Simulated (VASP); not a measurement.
# KI (Pm-3m) in VASP: a series of runs

Runs on KI. Level: PBEsol. Tasks: single point.

Program: VASP 6.6.1. These are calculated values, not measurements. Logs are shortened: lines on timing, memory, paths and dates and some standing lists are left out, and cuts for length are marked.

### 1 The cell of the first run

Symmetry: Pm-3m, No. 221, cubic system. The conventional cell has a = 4.291 Å, b = 4.291 Å, c = 4.291 Å, α = 90.00°, β = 90.00°, γ = 90.00°. Within 4.9 Å of K (site symmetry m-3m) lie 8 I at 3.72 Å and 6 K at 4.29 Å. Within 4.9 Å of I (site symmetry m-3m) lie 8 K at 3.72 Å and 6 I at 4.29 Å.

### 2 Single point, PBEsol

File INCAR:

```
SYSTEM = KI
  PREC = Accurate
  ENCUT = 500
  EDIFF = 1E-6
  ISMEAR = 0
  SIGMA = 0.01
  LREAL = .False.
  LASPH = .True.
  NELM = 120
  ALGO = Normal
  ISIF = 2
  LWAVE = .False.
  LCHARG = .False.
  GGA = PS
  NBANDS = 15
  GGA_COMPAT = .False.
```

File KPOINTS:

```
Automatic mesh
0
Gamma
  4 4 4
  0 0 0
```

File POSCAR:

```
KI
1.0
    4.2912000000      0.0000000000      0.0000000000
    0.0000000000      4.2912000000      0.0000000000
    0.0000000000      0.0000000000      4.2912000000
K I
1 1
Direct
    0.0000000000      0.0000000000      0.0000000000
    0.5000000000      0.5000000000      0.5000000000
```

Potentials or basis: VASP PAW PBE potentials, release 64 (K_sv, I).

Launch:

```console
$ cat potpaw_PBE.64/K_sv/POTCAR potpaw_PBE.64/I/POTCAR > POTCAR
$ mpirun -np 1 vasp_std > vasp.out
```

OUTCAR:

```text
SYSTEM = KI
   PREC = Accurate
   ENCUT = 500
   EDIFF = 1E-6
   ISMEAR = 0
   LREAL = .False.
   LASPH = .True.
   NELM = 120
   ISIF = 2
   GGA = PS

 ion  position               nearest neighbor table
   1  0.000  0.000  0.000-
   2  0.500  0.500  0.500-

  LATTYP: Found a simple cubic cell.
 ALAT       =     4.2912000000

  Lattice vectors:

 A1 = (   4.2912000000,   0.0000000000,   0.0000000000)
 A2 = (   0.0000000000,   4.2912000000,   0.0000000000)
 A3 = (   0.0000000000,   0.0000000000,   4.2912000000)

Analysis of symmetry for initial positions (statically):
=====================================================================
 Subroutine PRICEL returns:
 Original cell was already a primitive cell.

 Routine SETGRP: Setting up the symmetry group for a
 simple cubic supercell.

 Subroutine GETGRP returns: Found 48 space group operations
 (whereof 48 operations were pure point group operations)
 out of a pool of 48 trial point group operations.

The static configuration has the point symmetry O_h .

Analysis of symmetry for dynamics (positions and initial velocities):
=====================================================================
 Subroutine PRICEL returns:
 Original cell was already a primitive cell.

 Routine SETGRP: Setting up the symmetry group for a
 simple cubic supercell.

 Subroutine GETGRP returns: Found 48 space group operations
 (whereof 48 operations were pure point group operations)
 out of a pool of 48 trial point group operations.

The dynamic configuration has the point symmetry O_h .

 Subroutine INISYM returns: Found 48 space group operations
 (whereof 48 operations are pure point group operations),
 and found     1 'primitive' translations

----------------------------------------------------------------------------------------

                                     Primitive cell

  volume of cell :      79.0199

  direct lattice vectors                    reciprocal lattice vectors
     4.291200000  0.000000000  0.000000000     0.233035048  0.000000000  0.000000000
     0.000000000  4.291200000  0.000000000     0.000000000  0.233035048  0.000000000
     0.000000000  0.000000000  4.291200000     0.000000000  0.000000000  0.233035048

  length of vectors
     4.291200000  4.291200000  4.291200000     0.233035048  0.233035048  0.233035048

  position of ions in fractional coordinates (direct lattice)
     0.000000000  0.000000000  0.000000000
     0.500000000  0.500000000  0.500000000

  ion indices of the primitive-cell ions
   primitive index   ion index
                 1           1
                 2           2

----------------------------------------------------------------------------------------

 KPOINTS: Automatic mesh

Automatic generation of k-mesh.
 Grid dimensions read from file:
 generate k-points for:    4    4    4

 Generating k-lattice:

  Cartesian coordinates                     Fractional coordinates (reciprocal lattice)
     0.058258762  0.000000000  0.000000000     0.250000000  0.000000000  0.000000000
     0.000000000  0.058258762  0.000000000     0.000000000  0.250000000  0.000000000
     0.000000000  0.000000000  0.058258762     0.000000000  0.000000000  0.250000000

  Length of vectors
     0.058258762  0.058258762  0.058258762

  Shift w.r.t. Gamma in fractional coordinates (k-lattice)
     0.000000000  0.000000000  0.000000000

 Subroutine IBZKPT returns following result:
 ===========================================

 Found     10 irreducible k-points:

 Following reciprocal coordinates:
            Coordinates               Weight
  0.000000  0.000000  0.000000      1.000000
  0.250000  0.000000  0.000000      6.000000
  0.500000  0.000000  0.000000      3.000000
  0.250000  0.250000  0.000000     12.000000
  0.500000  0.250000  0.000000     12.000000
  0.500000  0.500000  0.000000      3.000000
  0.250000  0.250000  0.250000      8.000000
  0.500000  0.250000  0.250000     12.000000
  0.500000  0.500000  0.250000      6.000000
  0.500000  0.500000  0.500000      1.000000
   k-points           NKPTS =     10   k-points in BZ     NKDIM =     10   number of bands    NBANDS=     15
   number of dos      NEDOS =    301   number of ions     NIONS =      2
   total plane-waves  NPLWV =  32768
   dimension x,y,z NGX =    32 NGY =   32 NGZ =   32
   dimension x,y,z NGXF=    64 NGYF=   64 NGZF=   64
   ions per type =               1   1
   NGX,Y,Z   is equivalent  to a cutoff of  12.40, 12.40, 12.40 a.u.
   NGXF,Y,Z  is equivalent  to a cutoff of  24.79, 24.79, 24.79 a.u.
 SYSTEM =  KI
   PREC   = accura    normal or accurate (medium, high low for compatibility)
   ISTART =      0    job   : 0-new  1-cont  2-samecut
   ICHARG =      2    charge: 1-file 2-atom 10-const
   ISPIN  =      1    spin polarized calculation?
   LNONCOLLINEAR =      F non collinear calculations
   LSORBIT =      F    spin-orbit coupling
   LASPH  =      T    aspherical Exc in radial PAW
   ENCUT  =  500.0 eV  36.75 Ry    6.06 a.u.   7.82  7.82  7.82*2*pi/ulx,y,z
   NELM   =    120;   NELMIN=  2; NELMDL= -5     # of ELM steps
   EDIFF  = 0.1E-05   stopping-criterion for ELM
   LREAL  =      F    real-space projection
   EDIFFG = 0.1E-04   stopping-criterion for IOM
   NSW    =      0    number of steps for IOM
   IBRION =     -1    ionic relax: 0-MD 1-quasi-New 2-CG
   NFREE  =      0    steps in history (QN), initial steepest desc. (CG)
   ISIF   =      2    stress and relaxation
   ISYM   =      2    0-nonsym 1-usesym 2-fastsym
   POTIM  = 0.5000    time-step for ionic-motion
   TEBEG  =    0.0;   TEEND  =   0.0 temperature during run
   PSTRESS=    0.0 pullay stress
   NELECT =      16.0000    total number of electrons
   NUPDOWN=      -1.0000    fix difference up-down
   EMIN   =  10.00;   EMAX   =-10.00  energy-range for DOS
   EFERMI =   0.00;   METHOD = LEGACY
   ISMEAR =     0;   SIGMA  =   0.01  broadening in eV -4-tet -1-fermi 0-gaus
   EFERMI_NEDOS =   21; number of points for ismear=-14 and -15
   IALGO  =     38    algorithm
   IMIX   =      4    mixing-type and parameters
     AMIX     =   0.40;   BMIX     =  1.00
     AMIX_MAG =   1.60;   BMIX_MAG =  1.00
  volume/ion in A,a.u.               =      39.51       266.63
  Fermi-wavevector in a.u.,A,eV,Ry     =   0.961323  1.816637 12.573718  0.924142
  Thomas-Fermi vector in A             =   2.090685
   LORBIT       =      0    0 simple, 1 ext, 2 COOP (PROOUT), +10 PAW based schemes
   GGA     = PS    functional components
   LHFCALC =     F    Hartree Fock is set to
   AEXX    =    0.0000 exact exchange contribution
   IVDW    =     0    specifies the selected vdW correction
   LEPSILON=     F    determine dielectric tensor
   LRPA    =     F    only Hartree local field effects (RPA)
 non-spin polarized calculation
 Gauss-broadening in eV      SIGMA  =   0.01
  energy-cutoff  :      500.00
  volume of cell :       79.02
 maximum number of plane-waves:      2022
 NGX is ok and might be reduce to    32

 number of electron      16.0000003 magnetization

 Free energy of the ion-electron system (eV)
  ---------------------------------------------------
  ext. energy  EPLUGINS =         0.00000000
  ---------------------------------------------------
  free energy    TOTEN  =        -5.71297603 eV

  energy without entropy =       -5.71297603  energy(sigma->0) =       -5.71297603

 E-fermi :   0.9135     XC(G=0):  -7.8710

 val. band max:        0.7904948582   @ k =   0.5000   0.5000   0.0000
 cond. band min:       3.9688737058   @ k =   0.0000   0.0000   0.0000
 fundamental gap:      3.1783788477
 Fermi energy:         0.9135194357

 k-point     1 :       0.0000    0.0000    0.0000
  band No.  band energies     occupation
      1     -28.4061      2.00000
      2     -11.9222      2.00000
      3     -11.9222      2.00000
      4     -11.9222      2.00000
      5     -10.4074      2.00000
      6       0.4230      2.00000
      7       0.4230      2.00000
      8       0.4230      2.00000
      9       3.9689      0.00000
     10       5.4518      0.00000
     11       5.4518      0.00000
     12       9.1727      0.00000
     13       9.1727      0.00000
     14       9.1727      0.00000
     15      11.2536      0.00000

 k-point     2 :       0.2500    0.0000    0.0000
  band No.  band energies     occupation
      1     -28.4036      2.00000
      2     -12.0151      2.00000
      3     -11.9162      2.00000
      4     -11.9162      2.00000
      5     -10.2489      2.00000
      6      -0.7432      2.00000
      7       0.4605      2.00000
      8       0.4605      2.00000
      9       5.0208      0.00000
     10       5.8972      0.00000
     11       6.8051      0.00000
     12       9.0234      0.00000
     13       9.0234      0.00000
     14       9.4090      0.00000
     15       9.4961      0.00000

 k-point     3 :       0.5000    0.0000    0.0000
  band No.  band energies     occupation
      1     -28.4012      2.00000
      2     -12.0980      2.00000
      3     -11.9102      2.00000
      4     -11.9102      2.00000
      5     -10.0928      2.00000
      6      -1.5425      2.00000
      7       0.4982      2.00000
      8       0.4982      2.00000
      9       6.1229      0.00000
     10       6.8847      0.00000
     11       7.7446      0.00000
     12       7.7479      0.00000
     13       9.4257      0.00000
     14       9.4257      0.00000
     15       9.4392      0.00000
[... 91 lines left out ...]
 k-point     9 :       0.5000    0.5000    0.2500
  band No.  band energies     occupation
      1     -28.3943      2.00000
      2     -11.9989      2.00000
      3     -11.9989      2.00000
      4     -11.9456      2.00000
      5      -9.9729      2.00000
      6      -0.9217      2.00000
      7      -0.9217      2.00000
      8      -0.1761      2.00000
      9       5.2777      0.00000
     10       6.8083      0.00000
     11       6.8083      0.00000
     12       8.1240      0.00000
     13       9.7622      0.00000
     14       9.7622      0.00000
     15      10.3437      0.00000

 k-point    10 :       0.5000    0.5000    0.5000
  band No.  band energies     occupation
      1     -28.3921      2.00000
      2     -11.9892      2.00000
      3     -11.9892      2.00000
      4     -11.9892      2.00000
      5      -9.8839      2.00000
      6      -0.8936      2.00000
      7      -0.8936      2.00000
      8      -0.8936      2.00000
      9       6.3015      0.00000
     10       6.3015      0.00000
     11       6.3015      0.00000
     12       9.6089      0.00000
     13       9.6089      0.00000
     14       9.6089      0.00000
     15       9.8796      0.00000

------------------------ aborting loop because EDIFF is reached ----------------------------------------

  FORCE on cell =-STRESS in cart. coord.  units (eV):
  Direction    XX          YY          ZZ          XY          YZ          ZX
  --------------------------------------------------------------------------------------
  -------------------------------------------------------------------------------------
  Total       -0.2376946     -0.2376946     -0.2376946     -0.0000000     -0.0000000      0.0000000
  in kB       -4.8194079     -4.8194079     -4.8194079     -0.0000000     -0.0000000      0.0000000
  external PRESSURE =      -4.8194079 kB  Pullay stress =       0.0000000 kB

 VOLUME and BASIS-vectors are now :
 -----------------------------------------------------------------------------
  energy-cutoff  :      500.00
  volume of cell :       79.02
      direct lattice vectors                 reciprocal lattice vectors
     4.291200000  0.000000000  0.000000000     0.233035048  0.000000000  0.000000000
     0.000000000  4.291200000  0.000000000     0.000000000  0.233035048  0.000000000
     0.000000000  0.000000000  4.291200000     0.000000000  0.000000000  0.233035048

 POSITION                                       TOTAL-FORCE (eV/Angst)
 -----------------------------------------------------------------------------------
      0.00000      0.00000      0.00000         0.000000      0.000000      0.000000
      2.14560      2.14560      2.14560         0.000000      0.000000      0.000000
 -----------------------------------------------------------------------------------
    total drift:                                0.000000      0.000000     -0.000000

  FREE ENERGIE OF THE ION-ELECTRON SYSTEM (eV)
  ---------------------------------------------------
  free  energy   TOTEN  =        -5.7129760339 eV

  energy  without entropy=       -5.7129760339  energy(sigma->0) =       -5.71297603
```

It took 16 s on 1 thread of Intel Xeon 8259CL, shared host; peak memory 0.17 GiB.

Results:

```yaml
Free_energy: -5.7130 eV
Pressure: -0.5 GPa
Band_gap_on_the_k_mesh: 3.18 eV (least direct gap 3.55 eV)
```

Levels at points of the mesh, in eV from the valence-band top:
| k point | band 6 | band 7 | band 8 | band 9 | band 10 | band 11 |
| --- | --- | --- | --- | --- | --- | --- |
| (0.00, 0.00, 0.00) | -0.37 | -0.37 | -0.37 | 3.18 | 4.66 | 4.66 |
| (0.50, 0.00, 0.00) | -2.33 | -0.29 | -0.29 | 5.33 | 6.09 | 6.95 |
| (0.50, 0.50, 0.00) | -1.74 | -1.74 | 0.00 | 3.81 | 5.60 | 6.75 |
| (0.50, 0.50, 0.50) | -1.68 | -1.68 | -1.68 | 5.51 | 5.51 | 5.51 |

Caveat: the PAW data sets were made with another functional, which shifts forces and pressure a little; spin-orbit coupling is left out, which moves the levels of the heavy elements. A k mesh can miss the band edges.

### 3 Single point, PBEsol, non-collinear spin, zero start, spin-orbit coupling

File INCAR:

```
SYSTEM = KI
  PREC = Accurate
  ENCUT = 500
  EDIFF = 1E-6
  ISMEAR = 0
  SIGMA = 0.01
  LREAL = .FALSE.
  LASPH = .TRUE.
  NELM = 200
  ALGO = Normal
  ISIF = 2
  LWAVE = .FALSE.
  LCHARG = .FALSE.
  MAGMOM = 0 0 0 0 0 0
  LORBIT = 11
  LSORBIT = .TRUE.
  GGA_COMPAT = .FALSE.
  LORBMOM = .TRUE.
  GGA = PS
  NBANDS = 28
```

File KPOINTS:

```
Automatic mesh
0
G
  4 4 4
  0 0 0
```

POSCAR is that of step 2.

Potentials or basis: VASP PAW PBE potentials, release 64 (K_sv, I).

Launch:

```console
$ cat potpaw_PBE.64/K_sv/POTCAR potpaw_PBE.64/I/POTCAR > POTCAR
$ mpirun -np 1 vasp_ncl > vasp.out
```

It took 77 s on 1 thread of Intel Xeon 8259CL, shared host; peak memory 0.31 GiB.

The run converged. Its results:

* Free energy: -5.8425 eV
* Pressure: -0.5 GPa
* Net moment: 0.00 μB per cell
* Valence electrons inside the program's atomic spheres: K 7.54; I 4.32

Moments on the atoms (μB; x, y, z):
```
K   0.00 0.00 0.00
I   0.00 0.00 0.00
```

Caveat: the k points lie up to 0.37 Å⁻¹ apart; the PAW data sets were made with another functional, which shifts forces and pressure a little.
